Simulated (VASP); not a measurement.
The system is Cl.

```xyz
1
Lattice="1.7750 1.7750 1.7750 -1.7750 1.7750 1.7750 -1.7750 -1.7750 1.7750" Properties=species:S:1:pos:R:3 pbc="T T T"
Cl    0.0000    0.0000    0.0000
```

- Program: VASP 6.6.1
- Task: relaxation of cell and atoms
- Functional: PBE
- Potentials or basis: VASP PAW PBE potentials, release 64 (Cl)
- Cutoff: 500 eV
- k mesh: 7 × 7 × 7
- Occupations: fermi-dirac, width 0.02 eV
- Spin: no spin polarisation

At the start: pressure -1.4 GPa; volume 22.37 Å³/atom.

Question: How do energy, volume and symmetry change on relaxing?

Answer: Over 3 steps the energy falls by 5.1 meV/atom and the volume is 21.32 Å³/atom (-4.7 %); space group Im-3m (No. 229, to 0.1 Å) before and after.

Step by step:
```tsv
step	energy change (eV)	largest force (eV/Å)	pressure (GPa)	volume (Å³)
1	0.0000	0.0000	-1.43	22.37
2	-0.0042	0.0000	-0.63	21.73
3	-0.0051	0.0000	-0.03	21.32
```

Final structure:
```yaml
crystal:
  lattice:
    - [1.74676, 1.74676, 1.74676]
    - [-1.74676, 1.74676, 1.74676]
    - [-1.74676, -1.74676, 1.74676]
  atoms:
    - { symbol: Cl, position: [0.00000, 0.00000, 0.00000] }
```

Caveat: an odd number of electrons without spin polarisation forces a metal; a magnetic or distorted state may lie lower.

Time and hardware: the PBE cell relaxation behind this took 5.9 s on one MPI rank of Intel Xeon 8481C. Launch command: `mpirun -np 1 vasp_std > vasp.out`. The host was shared, so the time is rough.
